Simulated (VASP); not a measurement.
# W5F in VASP: single point with PBEsol

Aim: the single point of W5F with PBEsol.

All numbers are computed with VASP 6.6.1; they aren't measurements. Logs are shortened: lines on timing, memory, paths and dates and some standing lists are left out, and cuts for length are marked.

### 1 The cell of the first run

The cell holds a slab with vacuum, 6 atoms: a = 3.154 Å, b = 3.154 Å, c = 25.309 Å, α = 90.00°, β = 90.00°, γ = 90.00°.

### 2 Single point, PBEsol

The input, INCAR:

```
ALGO = Normal ; DIPOL = 0.5 0.5 0.488
EDIFF = 1E-7 ; ENCUT = 520
GGA = PS ; IDIPOL = 3
ISIF = 2 ; ISMEAR = 0
LASPH = True ; LCHARG = True
LDIPOL = True ; LELF = True
LREAL = False ; LVACPOTAV = True
LVHAR = True ; LWAVE = False
NBANDS = 48 ; NELM = 100
PREC = Accurate ; SIGMA = 0.1
```

The input, KPOINTS:

```
k-points
0
Gamma
  9 9 1
```

The input, POSCAR:

```
W5F
1.0
    3.1543602768      0.0000000000      0.0000000000
    0.0000000000      3.1543602768      0.0000000000
    0.0000000000      0.0000000000     25.3087205537
W F
5 1
Direct
    0.5000000000      0.5000000000      0.3358526158
    0.0000000000      0.0000000000      0.3981702717
    0.5000000000      0.5000000000      0.4591284181
    0.0000000000      0.0000000000      0.5233039978
    0.5000000000      0.5000000000      0.5784891153
    0.5000000000      1.0000000000      0.6354492274
```

Potentials or basis: VASP PAW PBE potentials, release 64 (W_sv, F).

Launch:

```bash
$ cat potpaw_PBE.64/W_sv/POTCAR potpaw_PBE.64/F/POTCAR > POTCAR
$ mpirun -np 1 vasp_std > vasp.out
```

OUTCAR:

```text
EDIFF = 1E-7
   ENCUT = 520
   GGA = PS
   ISIF = 2
   ISMEAR = 0
   LASPH = True
   LREAL = False
   NELM = 100
   PREC = Accurate

 ion  position               nearest neighbor table
   1  0.500  0.500  0.336-   2 2.73   2 2.73   2 2.73   2 2.73   3 3.12
   2  0.000  0.000  0.398-   3 2.71   3 2.71   3 2.71   3 2.71   1 2.73   1 2.73   1 2.73   1 2.73
                             4 3.17
   3  0.500  0.500  0.459-   2 2.71   2 2.71   2 2.71   2 2.71   4 2.76   4 2.76   4 2.76   4 2.76
                             5 3.02   1 3.12
   4  0.000  0.000  0.523-   5 2.63   5 2.63   5 2.63   5 2.63   3 2.76   3 2.76   3 2.76   3 2.76
                             2 3.17
   5  0.500  0.500  0.578-   6 2.14   6 2.14   4 2.63   4 2.63   4 2.63   4 2.63   3 3.02
   6  0.500  0.000  0.635-   5 2.14   5 2.14

  LATTYP: Found a simple tetragonal cell.
 ALAT       =     3.1543602768
 C/A-ratio  =     8.0234083405

  Lattice vectors:

 A1 = (   3.1543602768,   0.0000000000,   0.0000000000)
 A2 = (   0.0000000000,   3.1543602768,   0.0000000000)
 A3 = (   0.0000000000,   0.0000000000,  25.3087205537)

Analysis of symmetry for initial positions (statically):
=====================================================================
 Subroutine PRICEL returns:
 Original cell was already a primitive cell.

 Routine SETGRP: Setting up the symmetry group for a
 simple tetragonal supercell.

 Subroutine GETGRP returns: Found  4 space group operations
 (whereof  4 operations were pure point group operations)
 out of a pool of 16 trial point group operations.

The static configuration has the point symmetry C_2v.

Analysis of symmetry for dynamics (positions and initial velocities):
=====================================================================
 Subroutine PRICEL returns:
 Original cell was already a primitive cell.

 Routine SETGRP: Setting up the symmetry group for a
 simple tetragonal supercell.

 Subroutine GETGRP returns: Found  4 space group operations
 (whereof  4 operations were pure point group operations)
 out of a pool of 16 trial point group operations.

The dynamic configuration has the point symmetry C_2v.

 Subroutine INISYM returns: Found  4 space group operations
 (whereof  4 operations are pure point group operations),
 and found     1 'primitive' translations

----------------------------------------------------------------------------------------

                                     Primitive cell

  volume of cell :     251.8215

  direct lattice vectors                    reciprocal lattice vectors
[... 99 lines left out ...]
   NFREE  =      0    steps in history (QN), initial steepest desc. (CG)
   ISIF   =      2    stress and relaxation
   ISYM   =      2    0-nonsym 1-usesym 2-fastsym
   POTIM  = 0.5000    time-step for ionic-motion
   TEBEG  =    0.0;   TEEND  =   0.0 temperature during run
   PSTRESS=    0.0 pullay stress
   NELECT =      77.0000    total number of electrons
   NUPDOWN=      -1.0000    fix difference up-down
   EMIN   =  10.00;   EMAX   =-10.00  energy-range for DOS
   EFERMI =   0.00;   METHOD = LEGACY
   ISMEAR =     0;   SIGMA  =   0.10  broadening in eV -4-tet -1-fermi 0-gaus
   EFERMI_NEDOS =   21; number of points for ismear=-14 and -15
   IALGO  =     38    algorithm
   IMIX   =      4    mixing-type and parameters
     AMIX     =   0.40;   BMIX     =  1.00
     AMIX_MAG =   1.60;   BMIX_MAG =  1.00
  volume/ion in A,a.u.               =      41.97       283.23
  Fermi-wavevector in a.u.,A,eV,Ry     =   1.102912  2.084201 16.550325  1.216415
  Thomas-Fermi vector in A             =   2.239362
   LORBIT       =      0    0 simple, 1 ext, 2 COOP (PROOUT), +10 PAW based schemes
   GGA     = PS    functional components
   LHFCALC =     F    Hartree Fock is set to
   AEXX    =    0.0000 exact exchange contribution
   IVDW    =     0    specifies the selected vdW correction
   LEPSILON=     F    determine dielectric tensor
   LRPA    =     F    only Hartree local field effects (RPA)
 non-spin polarized calculation
 Gauss-broadening in eV      SIGMA  =   0.10
  energy-cutoff  :      520.00
  volume of cell :      251.82
 maximum number of plane-waves:      6860
   NGX = 11   NGY = 11   NGZ = 95

 dipolmoment           0.000000      0.000000     -0.077506 electrons x Angstroem

 number of electron      76.9999993 magnetization

 dipolmoment           0.000000      0.000000      0.070648 electrons x Angstroem

 Free energy of the ion-electron system (eV)
  ---------------------------------------------------
  ext. energy  EPLUGINS =         0.00000000
  ---------------------------------------------------
  free energy    TOTEN  =       -69.78573259 eV

  energy without entropy =      -69.75707331  energy(sigma->0) =      -69.77140295

 E-fermi :   0.3837     XC(G=0):  -5.4418

 val. band max:        0.3684635856   @ k =  -0.1111   0.2222   0.0000
 cond. band min:       0.3997500190   @ k =   0.4444   0.0000   0.0000
 fundamental gap:      0.0312864333
 Fermi energy:         0.3837041642

 k-point     1 :       0.0000    0.0000    0.0000
  band No.  band energies     occupation
      1     -73.8826      2.00000
      2     -73.6445      2.00000
      3     -73.6036      2.00000
      4     -73.3768      2.00000
      5     -73.2324      2.00000
      6     -38.3331      2.00000
[... 1213 lines left out ...]
     47       3.6729      0.00000
     48       3.9045      0.00000

 [... further k-points ...]
[... 5 lines left out ...]
  --------------------------------------------------------------------------------------
  -------------------------------------------------------------------------------------
  Total       -3.2475031     -8.4637353      0.0719506      0.0000000      0.0000000      0.0000000
  in kB      -20.6617630    -53.8492764      0.4577753      0.0000000      0.0000000      0.0000000
  external PRESSURE =     -24.6844214 kB  Pullay stress =       0.0000000 kB

 VOLUME and BASIS-vectors are now :
 -----------------------------------------------------------------------------
  energy-cutoff  :      520.00
  volume of cell :      251.82
      direct lattice vectors                 reciprocal lattice vectors
     3.154360277  0.000000000  0.000000000     0.317021492  0.000000000  0.000000000
     0.000000000  3.154360277  0.000000000     0.000000000  0.317021492  0.000000000
     0.000000000  0.000000000 25.308720554     0.000000000  0.000000000  0.039512072

 POSITION                                       TOTAL-FORCE (eV/Angst)
 -----------------------------------------------------------------------------------
      1.57718      1.57718      8.50000         0.000000      0.000000      1.522235
      0.00000      0.00000     10.07718         0.000000      0.000000     -1.482735
      1.57718      1.57718     11.61995         0.000000      0.000000     -0.124659
      0.00000      0.00000     13.24415         0.000000      0.000000     -1.581686
      1.57718      1.57718     14.64082         0.000000      0.000000      1.550416
      1.57718      0.00000     16.08241         0.000000      0.000000      0.116428
 -----------------------------------------------------------------------------------
    total drift:                                0.000000     -0.000000      0.000004

  FREE ENERGIE OF THE ION-ELECTRON SYSTEM (eV)
  ---------------------------------------------------
  free  energy   TOTEN  =       -69.7857325888 eV

  energy  without entropy=      -69.7570733133  energy(sigma->0) =      -69.77140295

 vacuum level on the upper side and lower side of the slab         6.046         4.761
```

OSZICAR:

```text
N       E                     dE             d eps       ncg     rms          rms(c)
DAV:   1     0.924395570889E+03    0.92440E+03   -0.47667E+04  2976   0.152E+03
DAV:   2    -0.313258415650E+02   -0.95572E+03   -0.93604E+03  2784   0.480E+02
DAV:   3    -0.738115920555E+02   -0.42486E+02   -0.41217E+02  2912   0.103E+02
[... 27 lines left out ...]
DAV:  31    -0.697857274038E+02   -0.56036E-05   -0.41567E-07  2240   0.235E-03    0.905E-04
DAV:  32    -0.697857309633E+02   -0.35595E-05   -0.50579E-07  2168   0.235E-03    0.749E-04
DAV:  33    -0.697857322190E+02   -0.12557E-05   -0.93358E-08  1824   0.115E-03    0.516E-04
DAV:  34    -0.697857325192E+02   -0.30024E-06   -0.58237E-08  1768   0.931E-04    0.154E-04
DAV:  35    -0.697857325888E+02   -0.69609E-07   -0.94329E-09  1496   0.387E-04
   1 F= -.69785733E+02 E0= -.69771403E+02  d E =-.286593E-01
```

Wall time 4.5 min (1 thread of Intel Xeon 6975P-C (Granite Rapids), shared host); peak memory 0.45 GiB.

Results:

```
Free energy            : -69.7857 eV
Largest force          : 1.582 eV/Å
Band gap on the k mesh : zero (an odd number of electrons rules out a gap without spin polarisation)
```

Forces in eV/Å, atoms in the order of the input:
```
W    0.000  0.000  1.522
W    0.000  0.000 -1.483
W    0.000  0.000 -0.125
W    0.000  0.000 -1.582
W    0.000  0.000  1.550
F    0.000  0.000  0.116
```

Caveat: the PAW data sets were made with another functional, which shifts forces and pressure a little; spin-orbit coupling is left out, which moves the levels of the heavy elements.

The gap in the log of VASP goes by the Fermi energy; the results here count the filled bands.